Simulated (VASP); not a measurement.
Wanted: the native input for a VASP 6.6.1 run.

* Task: single point
* Functional: r2SCAN
* Potentials or basis: VASP PAW PBE potentials, release 64 (W_sv, Sb, Cl, Te)
* Cutoff: 520 eV
* k mesh: 3 × 3 × 3
* Occupations: tetrahedron
* Spin: no spin polarisation
* Dipole correction: no
* Further INCAR settings: ALGO = Normal; EDIFF = 1e-06

Sb2TeWCl6 (a cell with a defect):

```xyz
10
Lattice="0.0034 5.0474 5.0925 5.0531 0.0261 5.0697 5.0632 5.0347 0.0160" Properties=species:S:1:pos:R:3 pbc="T T T"
W     4.8500    0.2115    4.8385
Sb    2.2967    2.6497    2.4137
Sb    7.7326    7.6023    7.7539
Cl    7.5958    4.9557    5.1473
Cl    5.2143    7.5121    4.8521
Cl    2.5052    4.9768    5.0892
Cl    5.1032    2.5853    5.1034
Cl    4.6790    5.2558    7.9247
Cl    5.1375    5.2662    2.2565
Te    4.5454    5.1661    5.4144
```

The input as run:

POSCAR

```
Sb2TeWCl6
1.0
    0.0033570000      5.0474350000      5.0924870000
    5.0530840000      0.0261250000      5.0697190000
    5.0631660000      5.0347490000      0.0160430000
W Sb Cl Te
1 2 6 1
Direct
    0.0157960000      0.9384620000      0.0212970000
    0.2724040000      0.2016780000      0.2521530000
    0.7497530000      0.7739460000      0.7543150000
    0.2450050000      0.7668700000      0.7346930000
    0.7052810000      0.2461510000      0.7837130000
    0.7451150000      0.2546180000      0.2401820000
    0.2522030000      0.7524950000      0.2567400000
    0.8358980000      0.7228540000      0.2021560000
    0.2354180000      0.2060510000      0.8088920000
    0.5939180000      0.4700390000      0.4282360000
```

INCAR.step1

```
  ALGO = Normal
  EDIFF = 1E-4
  ENCUT = 520
  GGA = PE
  ISMEAR = -5
  LASPH = T
  LCHARG = F
  LMAXMIX = 4
  LREAL = F
  LWAVE = T
  NELM = 100
  PREC = Accurate
  SIGMA = 0.1
```

INCAR.step2

```
  ALGO = Normal
  EDIFF = 1E-6
  ENCUT = 520
  ISIF = 2
  ISMEAR = -5
  ISTART = 1
  LASPH = T
  LCHARG = F
  LMAXMIX = 4
  LMIXTAU = T
  LORBIT = 11
  LREAL = F
  LWAVE = F
  METAGGA = R2SCAN
  NELM = 100
  PREC = Accurate
  SIGMA = 0.1
```

KPOINTS

```
k-points
0
Gamma
  3 3 3
```

Potentials or basis: VASP PAW PBE potentials, release 64 (W_sv, Sb, Cl, Te).

Launch:

```sh
$ cat potpaw_PBE.64/W_sv/POTCAR potpaw_PBE.64/Sb/POTCAR potpaw_PBE.64/Cl/POTCAR potpaw_PBE.64/Te/POTCAR > POTCAR
$ cp INCAR.step1 INCAR
$ mpirun -np 1 vasp_std > vasp.out
$ cp INCAR.step2 INCAR
$ mpirun -np 1 vasp_std > vasp.out
```

Results of the run:

```json
{
 "Pressure": "8.0 GPa",
 "Largest force": "7.443 eV/Å",
 "Band gap on the k mesh": "zero (band 36 reaches 5.42 eV, above the bottom of band 37 at 4.99 eV)",
 "Valence electrons inside the program's atomic spheres": "W 12.02; Sb 2.24, 2.26; Cl 5.12, 5.09, 5.20, 5.19; Te 3.44"
}
```

Caveat: the k points lie up to 0.36 Å⁻¹ apart; the PAW data sets were made with another functional, which shifts forces and pressure a little; spin-orbit coupling is left out, which moves the levels of the heavy elements; tetrahedron occupations give inexact forces and stress in metals.

Wall time 19 min on 1 thread of Intel(R) Xeon(R) Platinum 8488C (Sapphire Rapids) (shared host), peak memory 0.52 GiB.
